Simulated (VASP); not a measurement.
# Sr (P6/mmm) in VASP: a series of runs

The runs below take Sr through single point, with PBEsol.

All numbers are computed with VASP 6.6.1; they aren't measurements. Logs are shortened: lines on timing, memory, paths and dates and some standing lists are left out, and cuts for length are marked.

**1. The cell of the first run**

The structure is hexagonal, space group P6/mmm (No. 191). Conventional cell: a = 3.189 Å, b = 3.189 Å, c = 2.888 Å, α = 90.00°, β = 90.00°, γ = 120.00°. Within 3.8 Å of Sr (site symmetry 6/mmm) lie 8 Sr at 2.89 to 3.19 Å.

This isn't the form of Sr at room conditions, which is fcc.

**2. Single point, PBEsol**

Input file INCAR:

```
PREC = Accurate ; ENCUT = 520
EDIFF = 1E-7 ; ISMEAR = -1
SIGMA = 0.05 ; LREAL = False
LASPH = True ; NELM = 100
ALGO = Normal ; ISIF = 2
LWAVE = False ; LCHARG = True
GGA = PS ; LELF = True
LVHAR = True ; NBANDS = 11
```

Input file KPOINTS:

```
Automatic mesh
0
Gamma
  14 14 13
```

Input file POSCAR:

```
Sr
1.0
    3.1886456392      0.0000000000      0.0000000000
   -1.5943228196      2.7614481272      0.0000000000
    0.0000000000      0.0000000000      2.8883489208
Sr
1
Direct
    0.0000000000      0.0000000000      0.0000000000
```

Potentials or basis: VASP PAW PBE potentials, release 64 (Sr_sv).

Command:

```
> cat potpaw_PBE.64/Sr_sv/POTCAR > POTCAR
> mpirun -np 1 vasp_std > vasp.out
```

OUTCAR:

```text
PREC = Accurate
   ENCUT = 520
   EDIFF = 1E-7
   ISMEAR = -1
   LREAL = False
   LASPH = True
   NELM = 100
   ISIF = 2
   GGA = PS

 ion  position               nearest neighbor table
   1  0.000  0.000  0.000-

  LATTYP: Found a hexagonal cell.
 ALAT       =     3.1886456392
 C/A-ratio  =     0.9058231135

  Lattice vectors:

 A1 = (   3.1886456392,   0.0000000000,   0.0000000000)
 A2 = (  -1.5943228196,   2.7614481272,   0.0000000000)
 A3 = (   0.0000000000,   0.0000000000,   2.8883489208)

Analysis of symmetry for initial positions (statically):
=====================================================================
 Subroutine PRICEL returns:
 Original cell was already a primitive cell.

 Routine SETGRP: Setting up the symmetry group for a
 hexagonal supercell.

 Subroutine GETGRP returns: Found 24 space group operations
 (whereof 24 operations were pure point group operations)
 out of a pool of 24 trial point group operations.

The static configuration has the point symmetry D_6h.

Analysis of symmetry for dynamics (positions and initial velocities):
=====================================================================
 Subroutine PRICEL returns:
 Original cell was already a primitive cell.

 Routine SETGRP: Setting up the symmetry group for a
 hexagonal supercell.

 Subroutine GETGRP returns: Found 24 space group operations
 (whereof 24 operations were pure point group operations)
 out of a pool of 24 trial point group operations.

The dynamic configuration has the point symmetry D_6h.

 Subroutine INISYM returns: Found 24 space group operations
 (whereof 24 operations are pure point group operations),
 and found     1 'primitive' translations

----------------------------------------------------------------------------------------

                                     Primitive cell

  volume of cell :      25.4327

  direct lattice vectors                    reciprocal lattice vectors
     3.188645639  0.000000000  0.000000000     0.313612773  0.181064419  0.000000000
    -1.594322820  2.761448127  0.000000000     0.000000000  0.362128837  0.000000000
     0.000000000  0.000000000  2.888348921     0.000000000  0.000000000  0.346218559

  length of vectors
     3.188645639  3.188645639  2.888348921     0.362128837  0.362128837  0.346218559

  position of ions in fractional coordinates (direct lattice)
     0.000000000  0.000000000  0.000000000

  ion indices of the primitive-cell ions
   primitive index   ion index
                 1           1

----------------------------------------------------------------------------------------

 KPOINTS: Automatic mesh

Automatic generation of k-mesh.
 Grid dimensions read from file:
 generate k-points for:   14   14   13

 Generating k-lattice:

  Cartesian coordinates                     Fractional coordinates (reciprocal lattice)
     0.022400912  0.012933173  0.000000000     0.071428571 -0.000000000  0.000000000
     0.000000000  0.025866346  0.000000000     0.000000000  0.071428571  0.000000000
     0.000000000  0.000000000  0.026632197     0.000000000  0.000000000  0.076923077

  Length of vectors
     0.025866346  0.025866346  0.026632197

  Shift w.r.t. Gamma in fractional coordinates (k-lattice)
     0.000000000  0.000000000  0.000000000

 Subroutine IBZKPT returns following result:
 ===========================================

 Found    168 irreducible k-points:

 Following reciprocal coordinates:
            Coordinates               Weight
  0.000000  0.000000  0.000000      1.000000
  0.071429 -0.000000  0.000000      6.000000
  0.142857  0.000000  0.000000      6.000000
  0.214286 -0.000000  0.000000      6.000000
  0.285714 -0.000000  0.000000      6.000000
  0.357143  0.000000  0.000000      6.000000
[... 16 lines left out ...]
  0.285714  0.285714  0.000000      6.000000
  0.357143  0.285714  0.000000      6.000000
 [... further k-points ...]
   k-points           NKPTS =    168   k-points in BZ     NKDIM =    168   number of bands    NBANDS=     11
   number of dos      NEDOS =    301   number of ions     NIONS =      1
   total plane-waves  NPLWV =  13824
   dimension x,y,z NGX =    24 NGY =   24 NGZ =   24
   dimension x,y,z NGXF=    48 NGYF=   48 NGZF=   48
   ions per type =               1
   NGX,Y,Z   is equivalent  to a cutoff of  12.51, 12.51, 13.81 a.u.
   NGXF,Y,Z  is equivalent  to a cutoff of  25.03, 25.03, 27.63 a.u.
 SYSTEM =  unknown system
   PREC   = accura    normal or accurate (medium, high low for compatibility)
   ISTART =      0    job   : 0-new  1-cont  2-samecut
   ICHARG =      2    charge: 1-file 2-atom 10-const
   ISPIN  =      1    spin polarized calculation?
   LNONCOLLINEAR =      F non collinear calculations
   LSORBIT =      F    spin-orbit coupling
   LASPH  =      T    aspherical Exc in radial PAW
   ENCUT  =  520.0 eV  38.22 Ry    6.18 a.u.   5.93  5.93  5.37*2*pi/ulx,y,z
   NELM   =    100;   NELMIN=  2; NELMDL= -5     # of ELM steps
   EDIFF  = 0.1E-06   stopping-criterion for ELM
   LREAL  =      F    real-space projection
   EDIFFG = 0.1E-05   stopping-criterion for IOM
   NSW    =      0    number of steps for IOM
   IBRION =     -1    ionic relax: 0-MD 1-quasi-New 2-CG
   NFREE  =      0    steps in history (QN), initial steepest desc. (CG)
   ISIF   =      2    stress and relaxation
   ISYM   =      2    0-nonsym 1-usesym 2-fastsym
   POTIM  = 0.5000    time-step for ionic-motion
   TEBEG  =    0.0;   TEEND  =   0.0 temperature during run
   PSTRESS=    0.0 pullay stress
   NELECT =      10.0000    total number of electrons
   NUPDOWN=      -1.0000    fix difference up-down
   EMIN   =  10.00;   EMAX   =-10.00  energy-range for DOS
   EFERMI =   0.00;   METHOD = LEGACY
   ISMEAR =    -1;   SIGMA  =   0.05  broadening in eV -4-tet -1-fermi 0-gaus
   EFERMI_NEDOS =   21; number of points for ismear=-14 and -15
   IALGO  =     38    algorithm
   IMIX   =      4    mixing-type and parameters
     AMIX     =   0.40;   BMIX     =  1.00
     AMIX_MAG =   1.60;   BMIX_MAG =  1.00
  volume/ion in A,a.u.               =      25.43       171.63
  Fermi-wavevector in a.u.,A,eV,Ry     =   1.199344  2.266432 19.570986  1.438427
  Thomas-Fermi vector in A             =   2.335209
   LORBIT       =      0    0 simple, 1 ext, 2 COOP (PROOUT), +10 PAW based schemes
   GGA     = PS    functional components
   LHFCALC =     F    Hartree Fock is set to
   AEXX    =    0.0000 exact exchange contribution
   IVDW    =     0    specifies the selected vdW correction
   LEPSILON=     F    determine dielectric tensor
   LRPA    =     F    only Hartree local field effects (RPA)
 non-spin polarized calculation
  energy-cutoff  :      520.00
  volume of cell :       25.43
 maximum number of plane-waves:       702
 NGX is ok and might be reduce to    24

 number of electron      10.0000000 magnetization

 Free energy of the ion-electron system (eV)
  ---------------------------------------------------
  ext. energy  EPLUGINS =         0.00000000
  ---------------------------------------------------
  free energy    TOTEN  =        -0.47796182 eV

  energy without entropy =       -0.47122451  energy(sigma->0) =       -0.47459316

 E-fermi :   4.9260     XC(G=0): -10.2938

 val. band max:        4.9237625463   @ k =   0.3571   0.0714   0.3077
 cond. band min:       4.9289568509   @ k =   0.5000   0.0000   0.3846
 fundamental gap:      0.0051943046
 Fermi energy:         4.9259772409

 k-point     1 :       0.0000    0.0000    0.0000
  band No.  band energies     occupation
      1     -31.1815      2.00000
      2     -12.1401      2.00000
      3     -12.1401      2.00000
      4     -11.8001      2.00000
      5       0.9557      2.00000
      6       4.9615      0.65878
      7       7.8505      0.00000
      8       7.8505      0.00000
      9      14.5034      0.00000
     10      14.5034      0.00000
     11      14.7775      0.00000

 k-point     2 :       0.0714   -0.0000    0.0000
  band No.  band energies     occupation
      1     -31.1655      2.00000
      2     -12.2629      2.00000
      3     -12.1647      2.00000
      4     -11.7884      2.00000
      5       1.1509      2.00000
      6       5.0488      0.15801
      7       7.5351      0.00000
      8       8.0341      0.00000
      9      14.0779      0.00000
     10      14.4523      0.00000
     11      15.3625      0.00000

 k-point     3 :       0.1429    0.0000    0.0000
  band No.  band energies     occupation
      1     -31.1203      2.00000
      2     -12.5931      2.00000
      3     -12.2328      2.00000
      4     -11.7555      2.00000
      5       1.6772      2.00000
      6       5.2809      0.00165
      7       6.8796      0.00000
      8       8.5754      0.00000
      9      13.1918      0.00000
     10      14.3130      0.00000
     11      16.8378      0.00000

 k-point     4 :       0.2143   -0.0000    0.0000
  band No.  band energies     occupation
      1     -31.0539      2.00000
      2     -13.0396      2.00000
      3     -12.3289      2.00000
      4     -11.7074      2.00000
      5       2.3717      2.00000
      6       5.4471      0.00006
      7       6.4685      0.00000
      8       9.4462      0.00000
      9      12.2650      0.00000
     10      14.1212      0.00000
     11      18.2808      0.00000
[... 239 lines left out ...]
 k-point    22 :       0.3571    0.2143    0.0000
  band No.  band energies     occupation
      1     -30.8176      2.00000
      2     -13.9708      2.00000
      3     -13.1671      2.00000
      4     -11.5386      2.00000
      5       4.7248      1.96484
      6       6.0702      0.00000
      7       6.7590      0.00000
      8      10.8105      0.00000
      9      12.3193      0.00000
     10      13.7432      0.00000
     11      14.8249      0.00000

 k-point    23 :       0.2857    0.2857    0.0000
  band No.  band energies     occupation
      1     -30.8138      2.00000
      2     -13.8574      2.00000
      3     -13.3258      2.00000
      4     -11.5359      2.00000
      5       5.5169      0.00001
      6       5.6333      0.00000
      7       6.5560      0.00000
      8      11.0027      0.00000
      9      12.0070      0.00000
     10      13.4119      0.00000
     11      15.0508      0.00000

 k-point    24 :       0.3571    0.2857    0.0000
  band No.  band energies     occupation
      1     -30.8029      2.00000
      2     -13.7908      2.00000
      3     -13.4766      2.00000
      4     -11.5282      2.00000
      5       5.5516      0.00001
      6       6.1802      0.00000
      7       6.2905      0.00000
      8      11.1365      0.00000
      9      11.7157      0.00000
     10      13.6938      0.00000
     11      14.5410      0.00000

 [... further k-points ...]

------------------------ aborting loop because EDIFF is reached ----------------------------------------

  FORCE on cell =-STRESS in cart. coord.  units (eV):
  Direction    XX          YY          ZZ          XY          YZ          ZX
  --------------------------------------------------------------------------------------
  -------------------------------------------------------------------------------------
  Total        3.7134101      3.7134101      3.7594853      0.0000000      0.0000000      0.0000000
  in kB      233.9325691    233.9325691    236.8351571      0.0000000      0.0000000      0.0000000
  external PRESSURE =     234.9000984 kB  Pullay stress =       0.0000000 kB

 VOLUME and BASIS-vectors are now :
 -----------------------------------------------------------------------------
  energy-cutoff  :      520.00
  volume of cell :       25.43
      direct lattice vectors                 reciprocal lattice vectors
     3.188645639  0.000000000  0.000000000     0.313612773  0.181064419  0.000000000
    -1.594322820  2.761448127  0.000000000     0.000000000  0.362128837  0.000000000
     0.000000000  0.000000000  2.888348921     0.000000000  0.000000000  0.346218559

 POSITION                                       TOTAL-FORCE (eV/Angst)
 -----------------------------------------------------------------------------------
      0.00000      0.00000      0.00000        -0.000000      0.000000      0.000000
 -----------------------------------------------------------------------------------
    total drift:                                0.000000      0.000000      0.000000

  FREE ENERGIE OF THE ION-ELECTRON SYSTEM (eV)
  ---------------------------------------------------
  free  energy   TOTEN  =        -0.4779618211 eV

  energy  without entropy=       -0.4712245076  energy(sigma->0) =       -0.47459316
```

Wall time 20 s (1 thread of Intel Xeon 8481C, shared host); peak memory 0.17 GiB.

Results:

```yaml
Free_energy: -0.4780 eV
Pressure: 23.5 GPa
Band_gap_on_the_k_mesh: zero (bands 5 and 6 overlap by 1.14 eV)
```

Stress tensor (GPa, compression positive):
```
23.39  0.00  0.00
 0.00 23.39  0.00
 0.00  0.00 23.68
```

Caveat: the cell stands under pressure; the PAW data sets were made with another functional, which shifts forces and pressure a little.

(Continued in part 2 of 2.)
